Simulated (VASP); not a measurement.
# Zn3SnO3 (P-6m2) in VASP: single point with PBE

Aim: the single point of Zn3SnO3 with PBE.

Program: VASP 6.6.1. These are calculated values, not measurements. Logs are shortened: lines on timing, memory, paths and dates and some standing lists are left out, and cuts for length are marked.

### Step 1. The cell of the first run

The structure is hexagonal, space group P-6m2 (No. 187). Conventional cell: a = 6.438 Å, b = 6.438 Å, c = 3.337 Å, α = 90.00°, β = 90.00°, γ = 120.00°. Zn (site symmetry mm2) has 2 O at 1.95 Å within 2.6 Å. Sn (site symmetry -6m2) has 3 O at 2.02 Å within 2.7 Å. Within 2.6 Å of O (site symmetry mm2) lie 2 Zn at 1.95 Å and 1 Sn at 2.02 Å.

The cell was generated, and may not be a known phase.

### Step 2. Single point, PBE

INCAR reads:

```
  PREC = Accurate
  ENCUT = 600
  EDIFF = 1E-6
  ISMEAR = 0
  SIGMA = 0.2
  LREAL = False
  LASPH = True
  NELM = 120
  ALGO = Normal
  ISIF = 2
  LWAVE = False
  LCHARG = False
  GGA = PE
  NBANDS = 43
  GGA_COMPAT = False
```

KPOINTS reads:

```
regular mesh
0
Gamma
  3 3 4
```

POSCAR reads:

```
Zn3SnO3
1.0
    6.4380137149      0.0000000000      0.0000000000
   -3.2190068575      5.5754834270      0.0000000000
    0.0000000000      0.0000000000      3.3368074944
Zn Sn O
3 1 3
Direct
    0.4751683477      0.5248316523      0.0000000000
    0.4751683477     -0.0496633046      0.0000000000
    1.0496633046      0.5248316523      0.0000000000
    0.0000000000      0.0000000000      0.0000000000
    0.8185987625      0.1814012375      0.0000000000
    0.8185987625      0.6371975251      0.0000000000
    0.3628024749      0.1814012375      0.0000000000
```

Potentials or basis: VASP PAW PBE potentials, release 64 (Zn, Sn_d, O).

Started as:

```console
$ cat potpaw_PBE.64/Zn/POTCAR potpaw_PBE.64/Sn_d/POTCAR potpaw_PBE.64/O/POTCAR > POTCAR
$ mpirun -np 1 vasp_std > vasp.out
```

OUTCAR:

```text
PREC = Accurate
   ENCUT = 600
   EDIFF = 1E-6
   ISMEAR = 0
   LREAL = False
   LASPH = True
   NELM = 120
   ISIF = 2
   GGA = PE

 ion  position               nearest neighbor table
   1  0.475  0.525  0.000-   6 1.95   7 1.95   3 2.74   2 2.74   4 3.23   4 3.23
   2  0.475  0.950  0.000-   5 1.95   7 1.95   3 2.74   1 2.74   4 3.23   4 3.23
   3  0.050  0.525  0.000-   5 1.95   6 1.95   2 2.74   1 2.74   4 3.23   4 3.23
   4  0.000  0.000  0.000-   7 2.02   6 2.02   5 2.02   1 3.23   1 3.23   2 3.23   2 3.23   3 3.23
                             3 3.23
   5  0.819  0.181  0.000-   2 1.95   3 1.95   4 2.02
   6  0.819  0.637  0.000-   1 1.95   3 1.95   4 2.02
   7  0.363  0.181  0.000-   1 1.95   2 1.95   4 2.02

  LATTYP: Found a hexagonal cell.
 ALAT       =     6.4380137149
 C/A-ratio  =     0.5182976679

  Lattice vectors:

 A1 = (   6.4380137149,   0.0000000000,   0.0000000000)
 A2 = (  -3.2190068575,   5.5754834270,   0.0000000000)
 A3 = (   0.0000000000,   0.0000000000,   3.3368074944)

Analysis of symmetry for initial positions (statically):
=====================================================================
 Subroutine PRICEL returns:
 Original cell was already a primitive cell.

 Routine SETGRP: Setting up the symmetry group for a
 hexagonal supercell.

 Subroutine GETGRP returns: Found 12 space group operations
 (whereof 12 operations were pure point group operations)
 out of a pool of 24 trial point group operations.

The static configuration has the point symmetry D_3h.

Analysis of symmetry for dynamics (positions and initial velocities):
=====================================================================
 Subroutine PRICEL returns:
 Original cell was already a primitive cell.

 Routine SETGRP: Setting up the symmetry group for a
 hexagonal supercell.

 Subroutine GETGRP returns: Found 12 space group operations
 (whereof 12 operations were pure point group operations)
 out of a pool of 24 trial point group operations.

The dynamic configuration has the point symmetry D_3h.

 Subroutine INISYM returns: Found 12 space group operations
 (whereof 12 operations are pure point group operations),
 and found     1 'primitive' translations

----------------------------------------------------------------------------------------

                                     Primitive cell

  volume of cell :     119.7748

  direct lattice vectors                    reciprocal lattice vectors
     6.438013715  0.000000000  0.000000000     0.155327411  0.089678322  0.000000000
    -3.219006858  5.575483427  0.000000000     0.000000000  0.179356645  0.000000000
     0.000000000  0.000000000  3.336807494     0.000000000  0.000000000  0.299687651

  length of vectors
     6.438013715  6.438013715  3.336807494     0.179356645  0.179356645  0.299687651

  position of ions in fractional coordinates (direct lattice)
     0.475168348  0.524831652  0.000000000
     0.475168348  0.950336695  0.000000000
     0.049663305  0.524831652  0.000000000
     0.000000000  0.000000000  0.000000000
     0.818598763  0.181401237  0.000000000
     0.818598763  0.637197525  0.000000000
     0.362802475  0.181401237  0.000000000

  ion indices of the primitive-cell ions
   primitive index   ion index
                 1           1
                 2           2
                 3           3
                 4           4
                 5           5
                 6           6
                 7           7

----------------------------------------------------------------------------------------

 KPOINTS: regular mesh

Automatic generation of k-mesh.
 Grid dimensions read from file:
 generate k-points for:    3    3    4

 Generating k-lattice:

  Cartesian coordinates                     Fractional coordinates (reciprocal lattice)
     0.051775804  0.029892774  0.000000000     0.333333333  0.000000000  0.000000000
     0.000000000  0.059785548  0.000000000     0.000000000  0.333333333  0.000000000
     0.000000000  0.000000000  0.074921913     0.000000000  0.000000000  0.250000000

  Length of vectors
     0.059785548  0.059785548  0.074921913

  Shift w.r.t. Gamma in fractional coordinates (k-lattice)
     0.000000000  0.000000000  0.000000000

 Subroutine IBZKPT returns following result:
 ===========================================

 Found      9 irreducible k-points:

 Following reciprocal coordinates:
            Coordinates               Weight
  0.000000  0.000000  0.000000      1.000000
  0.333333  0.000000  0.000000      6.000000
  0.333333  0.333333  0.000000      2.000000
  0.000000  0.000000  0.250000      2.000000
  0.333333  0.000000  0.250000     12.000000
  0.333333  0.333333  0.250000      4.000000
  0.000000  0.000000  0.500000      1.000000
  0.333333  0.000000  0.500000      6.000000
  0.333333  0.333333  0.500000      2.000000
   k-points           NKPTS =      9   k-points in BZ     NKDIM =      9   number of bands    NBANDS=     43
   number of dos      NEDOS =    301   number of ions     NIONS =      7
   total plane-waves  NPLWV =  81648
   dimension x,y,z NGX =    54 NGY =   54 NGZ =   28
   dimension x,y,z NGXF=   108 NGYF=  108 NGZF=   56
   ions per type =               3   1   3
   NGX,Y,Z   is equivalent  to a cutoff of  13.94, 13.94, 13.95 a.u.
   NGXF,Y,Z  is equivalent  to a cutoff of  27.89, 27.89, 27.90 a.u.
 SYSTEM =  unknown system
   PREC   = accura    normal or accurate (medium, high low for compatibility)
   ISTART =      0    job   : 0-new  1-cont  2-samecut
   ICHARG =      2    charge: 1-file 2-atom 10-const
   ISPIN  =      1    spin polarized calculation?
   LNONCOLLINEAR =      F non collinear calculations
   LSORBIT =      F    spin-orbit coupling
   LASPH  =      T    aspherical Exc in radial PAW
   ENCUT  =  600.0 eV  44.10 Ry    6.64 a.u.  12.86 12.86  6.66*2*pi/ulx,y,z
   NELM   =    120;   NELMIN=  2; NELMDL= -5     # of ELM steps
   EDIFF  = 0.1E-05   stopping-criterion for ELM
   LREAL  =      F    real-space projection
   EDIFFG = 0.1E-04   stopping-criterion for IOM
   NSW    =      0    number of steps for IOM
   IBRION =     -1    ionic relax: 0-MD 1-quasi-New 2-CG
   NFREE  =      0    steps in history (QN), initial steepest desc. (CG)
   ISIF   =      2    stress and relaxation
   ISYM   =      2    0-nonsym 1-usesym 2-fastsym
   POTIM  = 0.5000    time-step for ionic-motion
   TEBEG  =    0.0;   TEEND  =   0.0 temperature during run
   PSTRESS=    0.0 pullay stress
   NELECT =      68.0000    total number of electrons
   NUPDOWN=      -1.0000    fix difference up-down
   EMIN   =  10.00;   EMAX   =-10.00  energy-range for DOS
   EFERMI =   0.00;   METHOD = LEGACY
   ISMEAR =     0;   SIGMA  =   0.20  broadening in eV -4-tet -1-fermi 0-gaus
   EFERMI_NEDOS =   21; number of points for ismear=-14 and -15
   IALGO  =     38    algorithm
   IMIX   =      4    mixing-type and parameters
     AMIX     =   0.40;   BMIX     =  1.00
     AMIX_MAG =   1.60;   BMIX_MAG =  1.00
  volume/ion in A,a.u.               =      17.11       115.47
  Fermi-wavevector in a.u.,A,eV,Ry     =   1.355572  2.561660 25.001734  1.837576
  Thomas-Fermi vector in A             =   2.482648
   LORBIT       =      0    0 simple, 1 ext, 2 COOP (PROOUT), +10 PAW based schemes
   GGA     = PE    functional components
   LHFCALC =     F    Hartree Fock is set to
   AEXX    =    0.0000 exact exchange contribution
   IVDW    =     0    specifies the selected vdW correction
   LEPSILON=     F    determine dielectric tensor
   LRPA    =     F    only Hartree local field effects (RPA)
 non-spin polarized calculation
 Gauss-broadening in eV      SIGMA  =   0.20
  energy-cutoff  :      600.00
  volume of cell :      119.77
 maximum number of plane-waves:      4051
 NGX is ok and might be reduce to    54

 number of electron      67.9999998 magnetization

 Free energy of the ion-electron system (eV)
  ---------------------------------------------------
  ext. energy  EPLUGINS =         0.00000000
  ---------------------------------------------------
  free energy    TOTEN  =       -27.11245509 eV

  energy without entropy =      -27.07517131  energy(sigma->0) =      -27.09381320

 E-fermi :   2.7633     XC(G=0):  -9.7044

 val. band max:        2.6867548798   @ k =   0.3333   0.3333   0.5000
 cond. band min:       2.8687511573   @ k =   0.3333   0.3333   0.5000
 fundamental gap:      0.1819962775
 Fermi energy:         2.7633017323

 k-point     1 :       0.0000    0.0000    0.0000
  band No.  band energies     occupation
      1     -19.1128      2.00000
      2     -19.0698      2.00000
      3     -19.0698      2.00000
      4     -18.7266      2.00000
      5     -18.7266      2.00000
      6     -16.2616      2.00000
[... 35 lines left out ...]
     42      11.2510      0.00000
     43      11.2510      0.00000

 k-point     2 :       0.3333    0.0000    0.0000
  band No.  band energies     occupation
      1     -19.1063      2.00000
      2     -19.0751      2.00000
      3     -19.0677      2.00000
      4     -18.7266      2.00000
      5     -18.7266      2.00000
      6     -16.1361      2.00000
[... 35 lines left out ...]
     42      10.2606      0.00000
     43      10.5319      0.00000

 k-point     3 :       0.3333    0.3333    0.0000
  band No.  band energies     occupation
      1     -19.1016      2.00000
      2     -19.0797      2.00000
      3     -19.0662      2.00000
      4     -18.7266      2.00000
      5     -18.7266      2.00000
      6     -16.0197      2.00000
[... 35 lines left out ...]
     42       9.5084      0.00000
     43      10.0389      0.00000

 k-point     4 :       0.0000    0.0000    0.2500
  band No.  band energies     occupation
      1     -19.0627      2.00000
      2     -19.0627      2.00000
      3     -19.0538      2.00000
      4     -18.7521      2.00000
      5     -18.7521      2.00000
      6     -16.1471      2.00000
[... 35 lines left out ...]
     42       9.0727      0.00000
     43       9.5932      0.00000

 k-point     5 :       0.3333    0.0000    0.2500
  band No.  band energies     occupation
      1     -19.0697      2.00000
      2     -19.0607      2.00000
      3     -19.0447      2.00000
      4     -18.7521      2.00000
      5     -18.7521      2.00000
      6     -16.0291      2.00000
[... 35 lines left out ...]
     42       9.1482      0.00000
     43      10.0793      0.00000

 k-point     6 :       0.3333    0.3333    0.2500
  band No.  band energies     occupation
      1     -19.0718      2.00000
      2     -19.0593      2.00000
      3     -19.0421      2.00000
      4     -18.7521      2.00000
      5     -18.7521      2.00000
      6     -15.9130      2.00000
[... 35 lines left out ...]
     42       9.0647      0.00000
     43      10.1400      0.00000

 k-point     7 :       0.0000    0.0000    0.5000
  band No.  band energies     occupation
      1     -19.0555      2.00000
      2     -19.0555      2.00000
      3     -18.9950      2.00000
      4     -18.7775      2.00000
      5     -18.7775      2.00000
      6     -16.0276      2.00000
[... 35 lines left out ...]
     42       8.3461      0.00000
     43      10.1117      0.00000

 k-point     8 :       0.3333    0.0000    0.5000
  band No.  band energies     occupation
      1     -19.0612      2.00000
      2     -19.0536      2.00000
      3     -18.9866      2.00000
      4     -18.7775      2.00000
      5     -18.7775      2.00000
      6     -15.9184      2.00000
[... 35 lines left out ...]
     42       9.7323      0.00000
     43       9.8028      0.00000

 k-point     9 :       0.3333    0.3333    0.5000
  band No.  band energies     occupation
      1     -19.0638      2.00000
      2     -19.0523      2.00000
      3     -18.9829      2.00000
      4     -18.7775      2.00000
      5     -18.7775      2.00000
      6     -15.8018      2.00000
[... 35 lines left out ...]
     42       9.8364      0.00000
     43      10.0806      0.00000

------------------------ aborting loop because EDIFF is reached ----------------------------------------

  FORCE on cell =-STRESS in cart. coord.  units (eV):
  Direction    XX          YY          ZZ          XY          YZ          ZX
  --------------------------------------------------------------------------------------
  -------------------------------------------------------------------------------------
  Total        0.6960835      0.6960835     -0.1072440     -0.0000000     -0.0000000      0.0000000
  in kB        9.3112148      9.3112148     -1.4345581     -0.0000000     -0.0000000      0.0000000
  external PRESSURE =       5.7292905 kB  Pullay stress =       0.0000000 kB

 VOLUME and BASIS-vectors are now :
 -----------------------------------------------------------------------------
  energy-cutoff  :      600.00
  volume of cell :      119.77
      direct lattice vectors                 reciprocal lattice vectors
     6.438013715  0.000000000  0.000000000     0.155327411  0.089678322  0.000000000
    -3.219006858  5.575483427  0.000000000     0.000000000  0.179356645  0.000000000
     0.000000000  0.000000000  3.336807494     0.000000000  0.000000000  0.299687651

 POSITION                                       TOTAL-FORCE (eV/Angst)
 -----------------------------------------------------------------------------------
      1.36970      2.92619      0.00000        -0.077313      0.044636      0.000000
     -0.00000      5.29859      0.00000         0.000000     -0.089273     -0.000000
     -1.36970      2.92619      0.00000         0.077313      0.044636      0.000000
      0.00000      0.00000      0.00000         0.000000      0.000000      0.000000
      4.68622      1.01140      0.00000        -0.034502      0.019920      0.000000
      3.21901      3.55268      0.00000         0.000000     -0.039839      0.000000
      1.75180      1.01140      0.00000         0.034502      0.019920      0.000000
 -----------------------------------------------------------------------------------
    total drift:                                0.000000     -0.000000     -0.000000

  FREE ENERGIE OF THE ION-ELECTRON SYSTEM (eV)
  ---------------------------------------------------
  free  energy   TOTEN  =       -27.1124550879 eV

  energy  without entropy=      -27.0751713053  energy(sigma->0) =      -27.09381320
```

It took 2 min on 1 thread of Intel Xeon 8481C, shared host; peak memory 0.3 GiB.

Results:

```yaml
Free_energy: -27.1125 eV
Pressure: 0.6 GPa
Largest_force: 0.089 eV/Å
Band_gap_on_the_k_mesh: zero (bands 34 and 35 overlap by 0.03 eV)
```

Forces in eV/Å, atoms in the order of the input:
```
Zn  -0.077  0.045  0.000
Zn   0.000 -0.089  0.000
Zn   0.077  0.045  0.000
Sn   0.000  0.000  0.000
O   -0.035  0.020  0.000
O    0.000 -0.040  0.000
O    0.035  0.020  0.000
```

Caveat: the k points lie up to 0.47 Å⁻¹ apart; semilocal functionals underestimate gaps, and a narrow one can read as zero; spin-orbit coupling is left out, which moves the levels of the heavy elements.

The gap in the log of VASP goes by the Fermi energy; the results here count the filled bands.